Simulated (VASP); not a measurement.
# InSb in VASP: single point with PBE

Aim: the single point of InSb with PBE.

All numbers are computed with VASP 6.6.1; they aren't measurements. Logs are shortened: lines on timing, memory, paths and dates and some standing lists are left out, and cuts for length are marked.

## 1. The cell of the first run

The cell holds a slab with vacuum, 2 atoms: a = 4.630 Å, b = 4.630 Å, c = 24.600 Å, α = 90.00°, β = 90.00°, γ = 120.00°.

## 2. Single point, PBE

Contents of INCAR:

```
PREC = Accurate
ENCUT = 400
EDIFF = 1E-6
ISMEAR = 0
SIGMA = 0.01
LREAL = F
LASPH = T
NELM = 120
ALGO = Normal
ISIF = 2
LWAVE = F
LCHARG = F
LDIPOL = T
IDIPOL = 3
DIPOL = 0.5 0.5 0.333
GGA = PE
NBANDS = 16
GGA_COMPAT = F
NELMDL = -8
```

Contents of KPOINTS:

```
regular mesh
0
Gamma
  6 6 1
```

Contents of POSCAR:

```
InSb
1.0
    4.6304318400      0.0000000000      0.0000000000
   -2.3152159200      4.0100716039      0.0000000000
    0.0000000000      0.0000000000     24.6000000000
In Sb
1 1
Direct
    0.3333333333      0.6666666667      0.3187163602
    0.6666666667      0.3333333333      0.3479503065
```

Potentials or basis: VASP PAW PBE potentials, release 64 (In_d, Sb).

Started as:

```
$ cat potpaw_PBE.64/In_d/POTCAR potpaw_PBE.64/Sb/POTCAR > POTCAR
$ mpirun -np 1 vasp_std > vasp.out
```

OUTCAR:

```text
PREC = Accurate
   ENCUT = 400
   EDIFF = 1E-6
   ISMEAR = 0
   LREAL = F
   LASPH = T
   NELM = 120
   ISIF = 2
   GGA = PE
   NELMDL = -8

 ion  position               nearest neighbor table
   1  0.333  0.667  0.319-   2 2.77   2 2.77   2 2.77
   2  0.667  0.333  0.348-   1 2.77   1 2.77   1 2.77

  LATTYP: Found a hexagonal cell.
 ALAT       =     4.6304318400
 C/A-ratio  =     5.3126794325

  Lattice vectors:

 A1 = (   4.6304318400,   0.0000000000,   0.0000000000)
 A2 = (  -2.3152159200,   4.0100716039,   0.0000000000)
 A3 = (   0.0000000000,   0.0000000000,  24.6000000000)

Analysis of symmetry for initial positions (statically):
=====================================================================
 Subroutine PRICEL returns:
 Original cell was already a primitive cell.

 Routine SETGRP: Setting up the symmetry group for a
 hexagonal supercell.

 Subroutine GETGRP returns: Found  6 space group operations
 (whereof  6 operations were pure point group operations)
 out of a pool of 24 trial point group operations.

The static configuration has the point symmetry C_3v.

Analysis of symmetry for dynamics (positions and initial velocities):
=====================================================================
 Subroutine PRICEL returns:
 Original cell was already a primitive cell.

 Routine SETGRP: Setting up the symmetry group for a
 hexagonal supercell.

 Subroutine GETGRP returns: Found  6 space group operations
 (whereof  6 operations were pure point group operations)
 out of a pool of 24 trial point group operations.

The dynamic configuration has the point symmetry C_3v.

 Subroutine INISYM returns: Found  6 space group operations
 (whereof  6 operations are pure point group operations),
 and found     1 'primitive' translations

----------------------------------------------------------------------------------------

                                     Primitive cell

  volume of cell :     456.7817

  direct lattice vectors                    reciprocal lattice vectors
     4.630431840  0.000000000  0.000000000     0.215962579  0.124686053  0.000000000
    -2.315215920  4.010071604  0.000000000     0.000000000  0.249372106  0.000000000
     0.000000000  0.000000000 24.600000000     0.000000000  0.000000000  0.040650407

  length of vectors
     4.630431840  4.630431840 24.600000000     0.249372106  0.249372106  0.040650407

  position of ions in fractional coordinates (direct lattice)
     0.333333333  0.666666667  0.318716360
     0.666666667  0.333333333  0.347950307

[... 64 lines left out ...]
   ISIF   =      2    stress and relaxation
   ISYM   =      2    0-nonsym 1-usesym 2-fastsym
   POTIM  = 0.5000    time-step for ionic-motion
   TEBEG  =    0.0;   TEEND  =   0.0 temperature during run
   PSTRESS=    0.0 pullay stress
   NELECT =      18.0000    total number of electrons
   NUPDOWN=      -1.0000    fix difference up-down
   EMIN   =  10.00;   EMAX   =-10.00  energy-range for DOS
   EFERMI =   0.00;   METHOD = LEGACY
   ISMEAR =     0;   SIGMA  =   0.01  broadening in eV -4-tet -1-fermi 0-gaus
   EFERMI_NEDOS =   21; number of points for ismear=-14 and -15
   IALGO  =     38    algorithm
   IMIX   =      4    mixing-type and parameters
     AMIX     =   0.40;   BMIX     =  1.00
     AMIX_MAG =   1.60;   BMIX_MAG =  1.00
  volume/ion in A,a.u.               =     228.39      1541.26
  Fermi-wavevector in a.u.,A,eV,Ry     =   0.557095  1.052757  4.222637  0.310355
  Thomas-Fermi vector in A             =   1.591544
   LORBIT       =      0    0 simple, 1 ext, 2 COOP (PROOUT), +10 PAW based schemes
   GGA     = PE    functional components
   LHFCALC =     F    Hartree Fock is set to
   AEXX    =    0.0000 exact exchange contribution
   IVDW    =     0    specifies the selected vdW correction
   LEPSILON=     F    determine dielectric tensor
   LRPA    =     F    only Hartree local field effects (RPA)
 non-spin polarized calculation
 Gauss-broadening in eV      SIGMA  =   0.01
  energy-cutoff  :      400.00
  volume of cell :      456.78
 maximum number of plane-waves:      8357
   NGX = 15   NGY = 15   NGZ = 81

 number of electron      18.0000020 magnetization

 dipolmoment           0.000000      0.000000      0.067347 electrons x Angstroem

 Free energy of the ion-electron system (eV)
  ---------------------------------------------------
  ext. energy  EPLUGINS =         0.00000000
  ---------------------------------------------------
  free energy    TOTEN  =        -6.17241357 eV

  energy without entropy =       -6.17241357  energy(sigma->0) =       -6.17241357

 E-fermi :  -3.3811     XC(G=0):  -1.8053

 val. band max:       -3.4370247901   @ k =   0.0000   0.0000   0.0000
 cond. band min:      -2.7073024670   @ k =   0.0000   0.0000   0.0000
 fundamental gap:      0.7297223231
 Fermi energy:        -3.3811051154

 k-point     1 :       0.0000    0.0000    0.0000
  band No.  band energies     occupation
      1     -17.6605      2.00000
      2     -17.5926      2.00000
      3     -17.5926      2.00000
      4     -17.5225      2.00000
      5     -17.5225      2.00000
      6     -12.7747      2.00000
[... 110 lines left out ...]
      3     -17.5907      2.00000
      4     -17.5307      2.00000
      5     -17.4996      2.00000
      6     -11.4310      2.00000
[... 8 lines left out ...]
     15       3.2162      0.00000
     16       3.2498      0.00000

------------------------ aborting loop because EDIFF is reached ----------------------------------------

 vacuum level on the upper side and lower side of the slab       (xc-potential included)         0.314        -0.328

  FORCE on cell =-STRESS in cart. coord.  units (eV):
  Direction    XX          YY          ZZ          XY          YZ          ZX
  --------------------------------------------------------------------------------------
  -------------------------------------------------------------------------------------
  Total        0.7127764      0.7127764      0.0992195     -0.0000000      0.0000000     -0.0000000
  in kB        2.5000873      2.5000873      0.3480158     -0.0000000      0.0000000     -0.0000000
  external PRESSURE =       1.7827301 kB  Pullay stress =       0.0000000 kB

 VOLUME and BASIS-vectors are now :
 -----------------------------------------------------------------------------
  energy-cutoff  :      400.00
  volume of cell :      456.78
      direct lattice vectors                 reciprocal lattice vectors
     4.630431840  0.000000000  0.000000000     0.215962579  0.124686053  0.000000000
    -2.315215920  4.010071604  0.000000000     0.000000000  0.249372106  0.000000000
     0.000000000  0.000000000 24.600000000     0.000000000  0.000000000  0.040650407

 POSITION                                       TOTAL-FORCE (eV/Angst)
 -----------------------------------------------------------------------------------
     -0.00000      2.67338      7.84042         0.000000     -0.000000     -0.165309
      2.31522      1.33669      8.55958        -0.000000      0.000000      0.165309
 -----------------------------------------------------------------------------------
    total drift:                                0.000000      0.000000      0.000219

  FREE ENERGIE OF THE ION-ELECTRON SYSTEM (eV)
  ---------------------------------------------------
  free  energy   TOTEN  =        -6.1724135736 eV

  energy  without entropy=       -6.1724135736  energy(sigma->0) =       -6.17241357

 vacuum level on the upper side and lower side of the slab         1.726         1.059
```

stdout:

```text
POSCAR found type information on POSCAR InSb
 POSCAR found :  2 types and       2 ions
 scaLAPACK will be used
 LDA part: xc-table for (Slater+PW92), standard interpolation
 POSCAR, INCAR and KPOINTS ok, starting setup
 FFT: planning ... GRIDC
 FFT: planning ... GRID_SOFT
 FFT: planning ... GRID
 WAVECAR not read
 entering main loop
```

It took 3.1 min on 1 thread of Intel Xeon (Emerald Rapids), shared host; peak memory 0.37 GiB.

What came out:

| Property | Result |
| --- | --- |
| Free energy | -6.1724 eV |
| Largest force | 0.165 eV/Å |
| Band gap on the k mesh | 0.73 eV |

Forces in eV/Å, atoms in the order of the input:
```
In   0.000  0.000 -0.165
Sb   0.000  0.000  0.165
```

Levels at points of the mesh, in eV from the valence-band top:
| k point | band 5 | band 6 | band 7 | band 8 | band 9 | band 10 | band 11 | band 12 | band 13 | band 14 |
| --- | --- | --- | --- | --- | --- | --- | --- | --- | --- | --- |
| (0.00, 0.00, 0.00) | -14.09 | -9.34 | -2.18 | 0.00 | 0.00 | 0.73 | 2.98 | 4.17 | 4.17 | 4.56 |
| (0.50, 0.00, 0.00) | -14.06 | -8.21 | -5.02 | -1.19 | -0.44 | 1.39 | 2.34 | 5.38 | 6.14 | 6.61 |

Caveat: semilocal functionals underestimate gaps, and a narrow one can read as zero; spin-orbit coupling is left out, which moves the levels of the heavy elements.
